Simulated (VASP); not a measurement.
A run of VASP 6.6.1 is set up as follows.

File INCAR:

```
SYSTEM = TaS2
PREC = Accurate
ENCUT = 400
EDIFF = 1E-6
ISMEAR = 0
SIGMA = 0.04
LREAL = .False.
LASPH = .True.
NELM = 120
ALGO = Normal
ISIF = 2
LWAVE = .False.
LCHARG = .False.
LDIPOL = .True.
IDIPOL = 3
DIPOL = 0.5 0.5 0.380
GGA = PS
IVDW = 12
NBANDS = 18
GGA_COMPAT = .False.
NELMDL = -8
```

KPOINTS

```
Automatic mesh
0
Gamma
  12 12 1
  0 0 0
```

POSCAR

```
TaS2
1.0
    3.2276466876      0.0000000000      0.0000000000
   -1.6138233438      2.7952240259      0.0000000000
    0.0000000000      0.0000000000     24.5200000000
S Ta
2 1
Direct
    0.6666666667      0.3333333333      0.3160434394
    0.6666666667      0.3333333333      0.4446242873
    0.3333333333      0.6666666667      0.3804619149
```

Potentials or basis: VASP PAW PBE potentials, release 64 (S, Ta_pv).

The run is started by

```console
$ cat potpaw_PBE.64/S/POTCAR potpaw_PBE.64/Ta_pv/POTCAR > POTCAR
$ mpirun -np 1 vasp_std > vasp.out
```

Problem. What does it give for the dispersion energy per atom?

Solution. -0.246 eV.

Problem. What does it give for the largest force?

Solution. 0.085 eV/Å.

Forces in eV/Å, atoms in the order of the input:
```
S    0.000  0.000 -0.004
S    0.000  0.000  0.085
Ta   0.000  0.000 -0.081
```

Caveat: the PAW data sets were made with another functional, which shifts forces and pressure a little.

The PBEsol+D3(BJ) single point behind this (3 atoms in its input) took 3.1 min on one MPI rank of Intel Xeon 8259CL. The host was shared, so the time is rough.
